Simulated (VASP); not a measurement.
Runs of VASP 6.6.1 on In. The structure is that of space group Cmcm (No. 63), or close to it. The cells are those of the table. 

```tsv
cell	gap on the mesh (eV)	pressure (GPa)	largest force (eV/Å)
a = 5.427, b = 5.427, c = 3.977 Å, angles 90.0, 90.0, 143.8°, 2 atoms	none	-1.4	0.01
a = 5.218, b = 5.218, c = 3.824 Å, angles 90.0, 90.0, 143.8°, 2 atoms	none	1.0	0.01
a = 5.144, b = 5.144, c = 3.770 Å, angles 90.0, 90.0, 143.8°, 2 atoms	none	2.2	0.01
a = 5.289, b = 5.289, c = 3.876 Å, angles 90.0, 90.0, 143.8°, 2 atoms	none	0.0	0.01
a = 5.069, b = 5.069, c = 3.714 Å, angles 90.0, 90.0, 143.8°, 2 atoms	none	(b)	0.01
a = 5.359, b = 5.359, c = 3.927 Å, angles 90.0, 90.0, 143.8°, 2 atoms	none	(a)	0.01
```

Alike in all rows: task single point; level BLYP; potentials or basis VASP PAW PBE potentials, release 64 (In_d); no spin polarisation; k mesh 11 × 11 × 9; cutoff (eV) 500; smearing fermi-dirac 0.1 eV.

Task: Estimate the missing entries.

Result: (a) -0.8; (b) 3.8.

Caveats: the PAW data sets were made with another functional, which shifts forces and pressure a little; spin-orbit coupling is left out, which moves the levels of the heavy elements; the cell stands under pressure (at least some runs).

A k mesh can miss the band edges, and the runs leave out spin-orbit coupling on In.

A gap of «none» marks levels without a gap at the run's occupations.

Cost: 6 timed runs behind this (BLYP single point; inputs of 2 atoms) took 5.5 to 7.9 min of wall time each (median 6.5 min), on one MPI rank of virtual AMD Turin. Launch command: `mpirun -np 1 vasp_std > vasp.out`. The hosts were shared with other jobs.
